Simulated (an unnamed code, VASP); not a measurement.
## S in VASP and in the unnamed code

INCAR

```
SYSTEM = S
ALGO     = Normal         ! electronic algorithm
EDIFF    = 1E-6           ! SCF threshold, eV
ENCUT    = 400            ! plane-wave cutoff, eV
GGA      = PE             ! functional
GGA_COMPAT= .False.      
ISIF     = 2              ! what is computed and relaxed
ISMEAR   = 0              ! smearing method
ISPIN    = 2              ! spin polarisation
LASPH    = .True.         ! aspherical terms in the spheres
LCHARG   = .True.         ! write CHGCAR
LELF     = .True.         ! ELF
LORBIT   = 11             ! projections on sites
LREAL    = .False.        ! projectors in reciprocal space
LVHAR    = .True.       
LWAVE    = .False.        ! write WAVECAR
MAGMOM   = 2.1            ! initial moments
NBANDS   = 13             ! bands
NELM     = 200            ! most SCF steps
NELMDL   = -8           
PREC     = Accurate       ! precision mode
SIGMA    = 0.005          ! smearing width, eV
```

The input KPOINTS:

```
k-points
0
Gamma
  1 1 1
  0 0 0
```

The input POSCAR:

```
S
1.0
   10.5000000000      0.0000000000      0.0000000000
    0.0000000000     11.0000000000      0.0000000000
    0.0000000000      0.0000000000     11.5000000000
S
1
Direct
    0.5000000000      0.5045454500      0.5000000000
```

Input for the unnamed code:

```yaml
crystal:
  lattice:
    - [10.5, 0.0, 0.0]
    - [0.0, 11.0, 0.0]
    - [0.0, 0.0, 11.5]
  atoms:
    - { symbol: S, position: [0.5, 0.50454545, 0.5], spin: 2.1 }
magnetization:
  spin_polarized: true
hamiltonian:
  xc: pbe
kpoints:
  mp_grid: { grid: [1, 1, 1] }
scf:
  occupations: { method: gaussian, width: 0.005 }
  max_iter: 140
  lower_state_search: "off"
output:
  forces: true
```

Alike in both runs: task single point; functional PBE; k mesh 1 × 1 × 1; occupations gaussian, width 0.005 eV; collinear spin.

```csv
,VASP,unnamed code
version,VASP 6.6.1,unnamed code
potentials or method,"VASP PAW PBE potentials, release 64 (S)","scalar-relativistic, plane waves, PAW"
plane-wave cutoff (eV),400,420
valence electrons in the cell,6,6
```

|  | VASP | unnamed code | unnamed code less VASP |
| --- | --- | --- | --- |
| net moment per atom (μB) | 2.00 | 2.00 | 0.000 |
| size of the moment on the site where the two differ most (μB) | 1.12 | 2.00 | +0.884 |

Site moments also hang on the region over which each program counts them. The unnamed code's warnings: stability check not made.

Time and hardware:

- unnamed code: 1.6 s of wall time on 1 NVIDIA H100 GPU, with 2 threads of an AMD EPYC 7R13 (Zen 3).

Each time is that of a single run on a host shared with other jobs, which can slow it. A run may also have computed things that aren't shown. The unnamed code was a development build. These times show the scale of the cost.
